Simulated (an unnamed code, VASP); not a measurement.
# One calculation of SnO, two programs

```
Sn O
1.0
     3.82015    0.00030    0.00000
    -0.00031    3.82015    0.00000
     0.00000    0.00000   22.22607
Sn O
4 4
Direct
  0.99995 0.99995 0.20246
  0.49995 0.49995 0.30878
  0.74995 0.74995 0.48200
  0.24995 0.24995 0.58832
  0.99995 0.49995 0.25562
  0.49995 0.99995 0.25562
  0.74994 0.24994 0.53516
  0.24994 0.74994 0.53516
```

Alike in both runs: task single point; functional PBE; dispersion D3(BJ); k mesh 7 × 7 × 1; occupations gaussian, width 0.05 eV; no spin polarisation.

```csv
,VASP,unnamed code
version,VASP 6.6.1,unnamed code
potentials or method,"VASP PAW PBE potentials, release 64 (Sn_d, O)","scalar-relativistic, plane waves, PAW"
plane-wave cutoff (eV),520,420
valence electrons in the cell,80,80
```

|  | VASP | unnamed code | unnamed code less VASP |
| --- | --- | --- | --- |
| gap on the k mesh at the Fermi level (eV) | 2.35 | 2.36 | +0.009 |
| least direct gap on the mesh (eV) | 2.49 | 2.53 | +0.043 |
| rms of the force components (eV/Å) | 0.040 | 0.028 | -0.0117 |

Cost of the runs:

|  | VASP | unnamed code |
| --- | --- | --- |
| wall time | not given | 27 s |
| run on | 1 core | 2 threads |
| processor | virtual AMD Turin | Intel Xeon at 2.5 GHz (Skylake/Cascade Lake) |
| launch command | `mpirun -np 1 vasp_std > vasp.out` | `dft run input.yaml --threads 2 --pin off --max-ram 6144MiB --backend cpu --events-out ev --progress --plain --runs-dir out` |

Each run was timed once on a host shared with other jobs, which can slow it. A time includes anything else that the run computed. The unnamed code was a development build.
